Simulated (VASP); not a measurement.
Input of a VASP 6.6.1 run:

INCAR

```
  PREC = Accurate
  ENCUT = 500
  EDIFF = 1E-6
  ISMEAR = 0
  SIGMA = 0.15
  LREAL = False
  LASPH = True
  NELM = 120
  ALGO = Normal
  ISIF = 2
  LWAVE = False
  LCHARG = True
  GGA = PE
  LELF = True
  LVHAR = True
  NBANDS = 26
  GGA_COMPAT = False
```

File KPOINTS:

```
regular mesh
0
Gamma
  4 4 2
```

Contents of POSCAR:

```
In2SiS
1.0
    4.3321303596      0.0000000000      0.0000000000
   -2.1660651798      3.7517349439      0.0000000000
    0.0000000000      0.0000000000      6.8912911782
In Si S
2 1 1
Direct
    0.6666666667      0.3333333333      0.3661500284
    0.0000000000      0.0000000000      0.9054547141
    0.6666666667      0.3333333333     -0.0112636691
    0.0000000000      0.0000000000      0.5146589266
```

Potentials or basis: VASP PAW PBE potentials, release 64 (In_d, Si, S).

Launch:

```bash
$ cat potpaw_PBE.64/In_d/POTCAR potpaw_PBE.64/Si/POTCAR potpaw_PBE.64/S/POTCAR > POTCAR
$ mpirun -np 1 vasp_std > vasp.out
```

Task: Estimate the band gap on the k mesh.

Result: Zero (bands 18 and 19 overlap by 0.13 eV).

Task: What does it give for the largest force?

Result: 0.061 eV/Å.

Task: Estimate the pressure.

Result: 0.6 GPa.

Stress tensor (GPa, compression positive):
```
0.69 0.00 0.00
0.00 0.69 0.00
0.00 0.00 0.47
```

Caveat: the k points lie up to 0.46 Å⁻¹ apart; semilocal functionals underestimate gaps, and a narrow one can read as zero; spin-orbit coupling is left out, which moves the levels of the heavy elements.

Cost: the PBE single point behind this (4 atoms in its input) took 22 s on one MPI rank of Intel Xeon 8259CL. The host was shared with other jobs.
